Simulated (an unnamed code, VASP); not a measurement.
# Al in VASP and in the unnamed code

Contents of POSCAR:

```
Al
1.0
    3.1887371512      3.1887371512     -3.1887371512
   -3.1887371512     -3.1887371512     -3.1887371512
   -3.1887371512      3.1887371512      3.1887371512
Al
8
Direct
    0.0000000000      0.4435513210     -0.0564486790
    0.5000000000      0.5000000000      0.0000000000
    0.0000000000      0.5000000000      0.5000000000
    0.5000000000      0.5000000000      0.5000000000
    0.0000000000      0.0000000000      0.0000000000
    0.5000000000      0.0000000000      0.0000000000
    0.0000000000      0.0000000000      0.5000000000
    0.5000000000      0.0000000000      0.5000000000
```

INCAR.step1

```
PREC = Accurate
ENCUT = 520
ISMEAR = 0
SIGMA = 0.15
LREAL = F
LASPH = T
NELM = 80
NBANDS = 22
GGA = PE
ALGO = Normal
EDIFF = 1E-4
LWAVE = T
LCHARG = F
```

Contents of INCAR.step2:

```
PREC = Accurate
ENCUT = 520
EDIFF = 1E-6
ISMEAR = 0
SIGMA = 0.15
LREAL = F
LASPH = T
NELM = 80
ALGO = Normal
ISIF = 2
LWAVE = F
LCHARG = T
METAGGA = R2SCAN
LMIXTAU = T
LELF = T
LVHAR = T
NBANDS = 22
ISTART = 1
```

File KPOINTS:

```
regular mesh
0
Gamma
  14 14 14
```

Input for the unnamed code:

```yaml
crystal:
  lattice:
    - [3.1887371512, 3.1887371512, -3.1887371512]
    - [-3.1887371512, -3.1887371512, -3.1887371512]
    - [-3.1887371512, 3.1887371512, 3.1887371512]
  atoms:
    - { symbol: Al, position: [0.0, 0.443551321, -0.056448679] }
    - { symbol: Al, position: [0.5, 0.5, 0.0] }
    - { symbol: Al, position: [0.0, 0.5, 0.5] }
    - { symbol: Al, position: [0.5, 0.5, 0.5] }
    - { symbol: Al, position: [0.0, 0.0, 0.0] }
    - { symbol: Al, position: [0.5, 0.0, 0.0] }
    - { symbol: Al, position: [0.0, 0.0, 0.5] }
    - { symbol: Al, position: [0.5, 0.0, 0.5] }
basis:
  ecutwfc: 500
kpoints:
  mp_grid: { grid: [14, 14, 14] }
hamiltonian:
  xc: r2scan
scf:
  occupations: { method: gaussian, width: 0.15 }
output:
  forces: true
  stress: true
  eigenvalues: true
```

Alike in both runs: task single point; functional r2SCAN; k mesh 14 × 14 × 14; occupations gaussian, width 0.15 eV; no spin polarisation.

```csv
,VASP,unnamed code
version,VASP 6.6.1,unnamed code
potentials or method,"VASP PAW PBE potentials, release 64 (Al)","scalar-relativistic, plane waves, PAW"
plane-wave cutoff (eV),520,500
valence electrons in the cell,24,24
```

```tsv
	VASP	unnamed code	unnamed code less VASP
gap on the k mesh at the Fermi level (eV)	none	none	-
pressure (GPa)	0.9	1.2	+0.31
traceless stress, the component that is largest in VASP (GPa)	-0.65	-0.65	-0.002
rms of the force components (eV/Å)	0.529	0.531	+0.0019
```

VASP's potentials were made for PBE, not for r2SCAN. Atom by atom the forces differ by 0.002 eV/Å (rms over components). A gap of «none» marks a metal or a gap that the smearing closes. With one functional, cell and mesh, what is left measures potentials, basis and numerics.

Run times:

|  | VASP | unnamed code |
| --- | --- | --- |
| wall time | not given | 97 s |
| run on | 1 core | 1 thread |
| processor | virtual AMD Turin | Arm Neoverse V1 |
| launch command | `mpirun -np 1 vasp_std > vasp.out` | `dft run input.yaml --threads 1 --pin off --max-ram 2560MiB --backend cpu --events-out ev --progress --plain --runs-dir out` |

Each run was timed once on a host shared with other jobs, which can slow it. A time includes anything else that the run computed. The unnamed code was a development build.
